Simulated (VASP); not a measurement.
# LiH13O7 in VASP: further runs

The runs below take LiH13O7 through single point, with PBE+D3(BJ).

Program: VASP 6.6.1. These are calculated values, not measurements. Logs are shortened: lines on timing, memory, paths and dates and some standing lists are left out, and cuts for length are marked.

## Step 1: The cell of the first run

The cell holds a disordered packing, 21 atoms: a = 5.638 Å, b = 5.638 Å, c = 5.638 Å, α = 90.00°, β = 90.00°, γ = 90.00°.

## Step 2: Single point, PBE+D3(BJ)

INCAR

```
PREC = Accurate ; ENCUT = 650
EDIFF = 1E-6 ; ISMEAR = -1
SIGMA = 0.02 ; LREAL = False
LASPH = True ; NELM = 120
ALGO = Normal ; ISIF = 2
LWAVE = False ; LCHARG = False
GGA = PE ; IVDW = 12
NBANDS = 45 ; GGA_COMPAT = False
```

KPOINTS

```
regular mesh
0
Gamma
  1 1 1
```

POSCAR

```
LiH13O7
1.0
    5.6378390000      0.0000000000      0.0000000000
    0.0000000000      5.6378390000      0.0000000000
    0.0000000000      0.0000000000      5.6378390000
O H Li
7 13 1
Direct
    0.2819697405      0.1772487650      0.0543293272
    0.9648909804      0.1445589347      0.3843139189
    0.0637833042      0.6876925716      0.5163503250
    0.5613320991      0.3735651195      0.5878848261
    0.5099294251      0.8476297390      0.3443517986
    0.8378742281      0.9554547407      0.8202788338
    0.6548963175      0.5895876062      1.0212246217
    0.3608652180      0.0765364176      0.1739851032
    0.3863182329      0.3110589004      0.0712152298
    0.9920467754     -0.0145623172      0.3578321410
    1.0116287464      0.2401806792      0.2409079082
   -0.0554645140      0.5733757207      0.5700765843
    0.0429419854      0.8147447985      0.6483689939
    0.5638685319      0.4441772814      0.7721930335
    0.3988584988      0.3137904435      0.5542903939
    0.3662396177      0.7775496959      0.4100507304
    0.5613143618      0.7306700315      0.2257247857
    0.8919374959      1.0854336209      0.9161843749
    0.7547572749      0.7892740463      0.9157054680
    0.7804408746      0.5423177214      1.1386100242
    0.6840209520      0.0429419854      0.5280746754
```

Potentials or basis: VASP PAW PBE potentials, release 64 (O, H, Li_sv).

Run with:

```
cat potpaw_PBE.64/O/POTCAR potpaw_PBE.64/H/POTCAR potpaw_PBE.64/Li_sv/POTCAR > POTCAR
mpirun -np 1 vasp_gam > vasp.out
```

OUTCAR:

```text
PREC = Accurate
   ENCUT = 650
   EDIFF = 1E-6
   ISMEAR = -1
   LREAL = False
   LASPH = True
   NELM = 120
   ISIF = 2
   GGA = PE
   IVDW = 12
 IVDW          = 12

 ion  position               nearest neighbor table
   1  0.282  0.177  0.054-   9 0.96   8 0.99
   2  0.965  0.145  0.384-  10 0.92  11 1.01  21 1.87
   3  0.064  0.688  0.516-  12 0.98  13 1.04
   4  0.561  0.374  0.588-  15 0.99  14 1.11  21 2.02
   5  0.510  0.848  0.344-  16 0.97  17 0.98  21 1.80
   6  0.838  0.955  0.820-  18 0.96  19 1.18  21 1.93
   7  0.655  0.590  0.021-  20 1.00  19 1.39
   8  0.361  0.077  0.174-   1 0.99
   9  0.386  0.311  0.071-   1 0.96
  10  0.992  0.985  0.358-   2 0.92
  11  0.012  0.240  0.241-   2 1.01
  12  0.945  0.573  0.570-   3 0.98
  13  0.043  0.815  0.648-   3 1.04
  14  0.564  0.444  0.772-   4 1.11
  15  0.399  0.314  0.554-   4 0.99
  16  0.366  0.778  0.410-   5 0.97
  17  0.561  0.731  0.226-   5 0.98
  18  0.892  0.085  0.916-   6 0.96
  19  0.755  0.789  0.916-   6 1.18   7 1.39
  20  0.780  0.542  0.139-   7 1.00
  21  0.684  0.043  0.528-   5 1.80   2 1.87   6 1.93   4 2.02

  LATTYP: Found a simple cubic cell.
 ALAT       =     5.6378390000

  Lattice vectors:

 A1 = (   5.6378390000,   0.0000000000,   0.0000000000)
 A2 = (   0.0000000000,   5.6378390000,   0.0000000000)
 A3 = (   0.0000000000,   0.0000000000,   5.6378390000)

Analysis of symmetry for initial positions (statically):
=====================================================================
 Subroutine PRICEL returns:
 Original cell was already a primitive cell.

 Routine SETGRP: Setting up the symmetry group for a
 simple cubic supercell.

 Subroutine GETGRP returns: Found  1 space group operations
 (whereof  1 operations were pure point group operations)
 out of a pool of 48 trial point group operations.

The static configuration has the point symmetry C_1 .

Analysis of symmetry for dynamics (positions and initial velocities):
=====================================================================
 Subroutine PRICEL returns:
 Original cell was already a primitive cell.

 Routine SETGRP: Setting up the symmetry group for a
 simple cubic supercell.

 Subroutine GETGRP returns: Found  1 space group operations
 (whereof  1 operations were pure point group operations)
 out of a pool of 48 trial point group operations.

The dynamic configuration has the point symmetry C_1 .

 Subroutine INISYM returns: Found  1 space group operations
 (whereof  1 operations are pure point group operations),
 and found     1 'primitive' translations

----------------------------------------------------------------------------------------

                                     Primitive cell

  volume of cell :     179.2000

  direct lattice vectors                    reciprocal lattice vectors
     5.637839000  0.000000000  0.000000000     0.177372926  0.000000000  0.000000000
     0.000000000  5.637839000  0.000000000     0.000000000  0.177372926  0.000000000
     0.000000000  0.000000000  5.637839000     0.000000000  0.000000000  0.177372926

  length of vectors
     5.637839000  5.637839000  5.637839000     0.177372926  0.177372926  0.177372926

  position of ions in fractional coordinates (direct lattice)
     0.281969741  0.177248765  0.054329327
     0.964890980  0.144558935  0.384313919
     0.063783304  0.687692572  0.516350325
     0.561332099  0.373565120  0.587884826
     0.509929425  0.847629739  0.344351799
     0.837874228  0.955454741  0.820278834
[... 13 lines left out ...]
     0.780440875  0.542317721  0.138610024
     0.684020952  0.042941985  0.528074675

  ion indices of the primitive-cell ions
   primitive index   ion index
                 1           1
                 2           2
                 3           3
                 4           4
                 5           5
                 6           6
[... 13 lines left out ...]
                20          20
                21          21

----------------------------------------------------------------------------------------

 KPOINTS: regular mesh

Automatic generation of k-mesh.
 Grid dimensions read from file:
 generate k-points for:    1    1    1

 Generating k-lattice:

  Cartesian coordinates                     Fractional coordinates (reciprocal lattice)
     0.177372926  0.000000000  0.000000000     1.000000000  0.000000000  0.000000000
     0.000000000  0.177372926  0.000000000     0.000000000  1.000000000  0.000000000
     0.000000000  0.000000000  0.177372926     0.000000000  0.000000000  1.000000000

  Length of vectors
     0.177372926  0.177372926  0.177372926

  Shift w.r.t. Gamma in fractional coordinates (k-lattice)
     0.000000000  0.000000000  0.000000000

 Subroutine IBZKPT returns following result:
 ===========================================

 Found      1 irreducible k-points:

 Following reciprocal coordinates:
            Coordinates               Weight
  0.000000  0.000000  0.000000      1.000000
   k-points           NKPTS =      1   k-points in BZ     NKDIM =      1   number of bands    NBANDS=     45
   number of dos      NEDOS =    301   number of ions     NIONS =     21
   total plane-waves  NPLWV = 110592
   dimension x,y,z NGX =    48 NGY =   48 NGZ =   48
   dimension x,y,z NGXF=    96 NGYF=   96 NGZF=   96
   ions per type =               7  13   1
   NGX,Y,Z   is equivalent  to a cutoff of  14.15, 14.15, 14.15 a.u.
   NGXF,Y,Z  is equivalent  to a cutoff of  28.31, 28.31, 28.31 a.u.
 SYSTEM =  unknown system
   PREC   = accura    normal or accurate (medium, high low for compatibility)
   ISTART =      0    job   : 0-new  1-cont  2-samecut
   ICHARG =      2    charge: 1-file 2-atom 10-const
   ISPIN  =      1    spin polarized calculation?
   LNONCOLLINEAR =      F non collinear calculations
   LSORBIT =      F    spin-orbit coupling
   LASPH  =      T    aspherical Exc in radial PAW
   ENCUT  =  650.0 eV  47.77 Ry    6.91 a.u.  11.72 11.72 11.72*2*pi/ulx,y,z
   NELM   =    120;   NELMIN=  2; NELMDL= -5     # of ELM steps
   EDIFF  = 0.1E-05   stopping-criterion for ELM
   LREAL  =      F    real-space projection
   EDIFFG = 0.1E-04   stopping-criterion for IOM
   NSW    =      0    number of steps for IOM
   IBRION =     -1    ionic relax: 0-MD 1-quasi-New 2-CG
   NFREE  =      0    steps in history (QN), initial steepest desc. (CG)
   ISIF   =      2    stress and relaxation
   ISYM   =      2    0-nonsym 1-usesym 2-fastsym
   POTIM  = 0.5000    time-step for ionic-motion
   TEBEG  =    0.0;   TEEND  =   0.0 temperature during run
   PSTRESS=    0.0 pullay stress
   NELECT =      58.0000    total number of electrons
   NUPDOWN=      -1.0000    fix difference up-down
   EMIN   =  10.00;   EMAX   =-10.00  energy-range for DOS
   EFERMI =   0.00;   METHOD = LEGACY
   ISMEAR =    -1;   SIGMA  =   0.02  broadening in eV -4-tet -1-fermi 0-gaus
   EFERMI_NEDOS =   21; number of points for ismear=-14 and -15
   IALGO  =     38    algorithm
   IMIX   =      4    mixing-type and parameters
     AMIX     =   0.40;   BMIX     =  1.00
     AMIX_MAG =   1.60;   BMIX_MAG =  1.00
  volume/ion in A,a.u.               =       8.53        57.59
  Fermi-wavevector in a.u.,A,eV,Ry     =   1.124013  2.124077 17.189684  1.263406
  Thomas-Fermi vector in A             =   2.260683
   LORBIT       =      0    0 simple, 1 ext, 2 COOP (PROOUT), +10 PAW based schemes
   GGA     = PE    functional components
   LHFCALC =     F    Hartree Fock is set to
   AEXX    =    0.0000 exact exchange contribution
   IVDW    =    12    specifies the selected vdW correction
   LEPSILON=     F    determine dielectric tensor
   LRPA    =     F    only Hartree local field effects (RPA)
 non-spin polarized calculation
  energy-cutoff  :      650.00
  volume of cell :      179.20
 maximum number of plane-waves:      3382
 NGX is ok and might be reduce to    48

 number of electron      58.0000005 magnetization

 Free energy of the ion-electron system (eV)
  ---------------------------------------------------
  ext. energy  EPLUGINS =         0.00000000
  ---------------------------------------------------
  free energy    TOTEN  =      -101.34035437 eV

  energy without entropy =     -101.34035437  energy(sigma->0) =     -101.34035437

 E-fermi :  -2.1985     XC(G=0):  -7.6098

 val. band max:       -2.6767175666   @ k =   0.0000   0.0000   0.0000
 cond. band min:       1.7844246177   @ k =   0.0000   0.0000   0.0000
 fundamental gap:      4.4611421843
 Fermi energy:        -2.1985172557

 k-point     1 :       0.0000    0.0000    0.0000
  band No.  band energies     occupation
      1     -44.2575      2.00000
      2     -21.9678      2.00000
      3     -21.5000      2.00000
      4     -21.2356      2.00000
      5     -20.9828      2.00000
      6     -20.3760      2.00000
[... 33 lines left out ...]
     40       8.8125      0.00000
     41       9.2031      0.00000
 [bands above 41 left out]

------------------------ aborting loop because EDIFF is reached ----------------------------------------

 Edisp (eV)   -1.01821

 E8    (eV) :    -0.2356

  FORCE on cell =-STRESS in cart. coord.  units (eV):
  Direction    XX          YY          ZZ          XY          YZ          ZX
  --------------------------------------------------------------------------------------
  -------------------------------------------------------------------------------------
  Total       0.60548     1.79106    -1.65325    -3.13366     0.79776    -3.25810
  in kB       5.41345    16.01337   -14.78122   -28.01714     7.13252   -29.12974
  external pressure =        2.22 kB  Pullay stress =        0.00 kB

 VOLUME and BASIS-vectors are now :
 -----------------------------------------------------------------------------
  energy-cutoff  :      650.00
  volume of cell :      179.20
      direct lattice vectors                 reciprocal lattice vectors
     5.637839000  0.000000000  0.000000000     0.177372926  0.000000000  0.000000000
     0.000000000  5.637839000  0.000000000     0.000000000  0.177372926  0.000000000
     0.000000000  0.000000000  5.637839000     0.000000000  0.000000000  0.177372926

 POSITION                                       TOTAL-FORCE (eV/Angst)
 -----------------------------------------------------------------------------------
      1.58970      0.99930      0.30630        -0.045377     -0.040733      0.046915
      5.43990      0.81500      2.16670        -0.684037      4.135214     -0.252488
      0.35960      3.87710      2.91110        -0.081783      0.764987      1.155990
      3.16470      2.10610      3.31440        -0.780499      0.332753      2.376210
      2.87490      4.77880      1.94140        -1.146670      1.296485      1.073211
      4.72380      5.38670      4.62460        -0.750185     -1.914731     -0.142239
[... 13 lines left out ...]
      4.40000      3.05750      0.78146        -0.828441      0.003639     -1.186848
      3.85640      0.24210      2.97720         0.118213      0.734184      0.796789
 -----------------------------------------------------------------------------------
    total drift:                               -0.000231      0.000536     -0.000275

  FREE ENERGIE OF THE ION-ELECTRON SYSTEM (eV)
  ---------------------------------------------------
  free  energy   TOTEN  =      -102.3585686892 eV

  energy  without entropy=     -102.3585686891  energy(sigma->0) =     -102.35856869
```

It took 48 s on 1 thread of Intel Xeon 8481C, shared host; peak memory 0.3 GiB.

What came out:

```yaml
Free_energy: -102.3586 eV
Pressure: 0.2 GPa
Largest_force: 4.199 eV/Å
Dispersion_energy_per_atom: -0.048 eV
```

Forces in eV/Å, atoms in the order of the input:
```
O   -0.045 -0.041  0.047
O   -0.684  4.135 -0.252
O   -0.082  0.765  1.156
O   -0.780  0.333  2.376
O   -1.147  1.296  1.073
O   -0.750 -1.915 -0.142
O    1.306 -0.200  0.279
H   -0.141 -0.869 -0.150
H    0.480  1.233 -0.477
H    1.067 -3.007 -1.037
H    0.237 -1.312  0.942
H    0.217 -0.124 -0.298
H   -0.208 -0.851 -0.611
H    0.099 -1.065 -2.552
H    0.523  0.800  0.553
H   -0.244 -0.317  0.340
H    0.295 -0.631 -1.317
H    0.146  0.035  0.461
H    0.422  0.996  0.000
H   -0.828  0.004 -1.187
Li   0.118  0.734  0.797
```

Levels at points of the mesh, in eV from the Fermi level:
```
           k point  band 26  band 27  band 28  band 29  band 30  band 31  band 32  band 33
(0.00, 0.00, 0.00)    -0.82    -0.66    -0.54    -0.48     3.98     7.42     8.16     8.34
```

Caveat: the k points lie up to 1.11 Å⁻¹ apart, too coarse for converged energies, forces and pressures; the atoms stand as in a frame of molecular dynamics.

## Step 3: Single point, PBE+D3(BJ)

INCAR

```
SYSTEM = LiH13O7
PREC     = Accurate       ! precision mode
ENCUT    = 650            ! plane-wave cutoff, eV
EDIFF    = 1E-6           ! SCF threshold, eV
ISMEAR   = -1             ! smearing method
SIGMA    = 0.02           ! smearing width, eV
LREAL    = .FALSE.        ! projectors in reciprocal space
LASPH    = .TRUE.         ! aspherical terms in the spheres
NELM     = 120            ! most SCF steps
ALGO     = Normal         ! electronic algorithm
ISIF     = 2              ! what is computed and relaxed
LWAVE    = .FALSE.        ! write WAVECAR
LCHARG   = .TRUE.         ! write CHGCAR
GGA      = PE             ! functional
IVDW     = 12             ! dispersion correction
LELF     = .TRUE.         ! ELF
LVHAR    = .TRUE.       
NBANDS   = 45             ! bands
GGA_COMPAT= .FALSE.
```

KPOINTS

```
regular mesh
0
G
  1 1 1
  0 0 0
```

POSCAR

```
LiH13O7
1.0
    5.6378390000      0.0000000000      0.0000000000
    0.0000000000      5.6378390000      0.0000000000
    0.0000000000      0.0000000000      5.6378390000
O H Li
7 13 1
Direct
    0.3193244788      0.2989798041     -0.0008691273
    0.9808190692      0.1104323838      0.3553134455
    0.1598307437      0.6219936398      0.6981043623
    0.5493239520      0.4114165020      0.4896024878
    0.4207108433      0.8881417153      0.3071744333
    0.6935636154      1.0334456163      0.8194629183
    0.6971288112      0.6346048548      1.0734077365
    0.4305727780      0.1876782930     -0.0904069804
    0.4227328946      0.3962511168      0.1014041018
    1.0094293221      0.1720872128      0.5143460109
    1.0852562480      0.2038014920      0.2431605443
    0.1626154986      0.5219198349      0.8328190997
    0.0150589614      0.7182184521      0.7133406967
    0.6140295954      0.5614739974      0.4101216796
    0.3917103699      0.4562209031      0.5430981623
    0.2645162446      0.9629576155      0.3392257211
    0.4184759444      0.7765564075      0.1707391786
    0.8285976240      1.1456694666      0.8697836174
    0.6976609300      0.8083593732      0.9971019038
    0.7022194142      0.5462908749      0.9205477489
    0.6618493362      0.0474649950      0.4762285691
```

Potentials or basis: VASP PAW PBE potentials, release 64 (O, H, Li_sv).

Run with:

```
cat potpaw_PBE.64/O/POTCAR potpaw_PBE.64/H/POTCAR potpaw_PBE.64/Li_sv/POTCAR > POTCAR
mpirun -np 1 vasp_gam > vasp.out
```

Wall time 28 s (1 thread of Intel Xeon 8481C, shared host); peak memory 0.31 GiB.

It converged, with:

| Item | Value |
| --- | --- |
| Free energy | -102.3643 eV |
| Pressure | -1.9 GPa |
| Largest force | 2.290 eV/Å |
| Dispersion energy per atom | -0.048 eV |

Forces in eV/Å, atoms in the order of the input:
```
O   -0.464 -0.278  0.026
O    0.916  0.403 -0.364
O   -0.924  1.442 -1.481
O    1.167  1.040 -0.767
O   -0.514  0.022  0.201
O    1.707  0.849  0.371
O    0.315  0.782 -1.766
H    0.204  0.286  0.615
H    0.065 -0.399 -0.229
H    0.206  0.376 -0.032
H   -0.666 -0.264  0.325
H    0.344 -1.268  1.637
H    0.360 -0.123 -0.147
H   -0.746 -1.759  0.589
H   -0.313  0.559  0.270
H    0.304 -0.895 -0.451
H   -0.054  0.701  0.597
H   -1.744 -1.421 -0.430
H    0.201 -0.532  0.170
H   -0.074  0.060  0.779
Li  -0.290  0.417  0.085
```

Stress tensor (GPa, compression positive):
```
-1.83 -1.44  0.65
-1.44 -2.61 -1.63
 0.65 -1.63 -1.29
```

Levels at points of the mesh, in eV from the Fermi level:
```csv
k point,band 25,band 26,band 27,band 28,band 29,band 30,band 31,band 32,band 33,band 34
"(0.00, 0.00, 0.00)",-1.85,-1.76,-1.36,-0.81,-0.56,2.99,6.45,6.82,7.31,7.81
```

Caveat: the k points lie up to 1.11 Å⁻¹ apart, too coarse for converged energies, forces and pressures.
